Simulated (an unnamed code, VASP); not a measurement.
## Two plane-wave programs on ZnS

```xyz
12
Lattice="3.8195 0.0000 0.0000 -1.9097 3.3078 0.0000 0.0000 0.0000 18.2430" Properties=species:S:1:pos:R:3 pbc="T T T"
Zn    0.0000    0.0000    0.0005
Zn    0.0000    0.0000    9.1220
Zn    0.0000    2.2052    2.8613
Zn    1.9097    1.1026   11.9829
Zn    1.9097    1.1026    6.0800
Zn    0.0000    2.2052   15.2015
S     0.0000    0.0000    2.2824
S     0.0000    0.0000   11.4040
S     0.0000    2.2052    5.3203
S     1.9097    1.1026   14.4419
S     1.9097    1.1026    8.3576
S     0.0000    2.2052   17.4791
```

Alike in both runs: task single point; functional PBEsol; k mesh 9 × 9 × 2; occupations gaussian, width 0.05 eV; no spin polarisation.

|  | VASP | unnamed code |
| --- | --- | --- |
| version | VASP 6.6.1 | unnamed code |
| potentials or method | VASP PAW PBE potentials, release 64 (Zn, S) | scalar-relativistic, plane waves, PAW |
| plane-wave cutoff (eV) | 520 | 520 |
| valence electrons in the cell | 108 | 108 |

VASP gave:

- gap on the k mesh at the Fermi level (eV): 1.99
- least direct gap on the mesh (eV): 1.99
- pressure (GPa): 0.4
- traceless stress, the component that is largest in VASP (GPa): 1.18
- rms of the force components (eV/Å): 0.317

**Question.** Estimate the unnamed code's values.

**Answer.** gap on the k mesh at the Fermi level (eV): 1.98; least direct gap on the mesh (eV): 1.98; pressure (GPa): 0.2; traceless stress, the component that is largest in VASP (GPa): 1.18; rms of the force components (eV/Å): 0.315.

VASP's potentials were made for PBE, not for PBEsol. Atom by atom the forces differ by 0.003 eV/Å (rms over components).

Run times:

|  | VASP | unnamed code |
| --- | --- | --- |
| wall time | not given | 15 s |
| run on | 1 core | 4 threads |
| processor | Intel Xeon Platinum 8488C (Sapphire Rapids) | Arm Neoverse V1 |
| launch command | `mpirun -np 1 vasp_std > vasp.out` | `dft run input.yaml --threads 4 --pin off --max-ram 8192MiB --backend cpu --events-out ev --progress --plain --runs-dir out` |

Each time is that of a single run on a host shared with other jobs, which can slow it. A time includes anything else that the run computed. The unnamed code was a development build. These times show the scale of the cost.
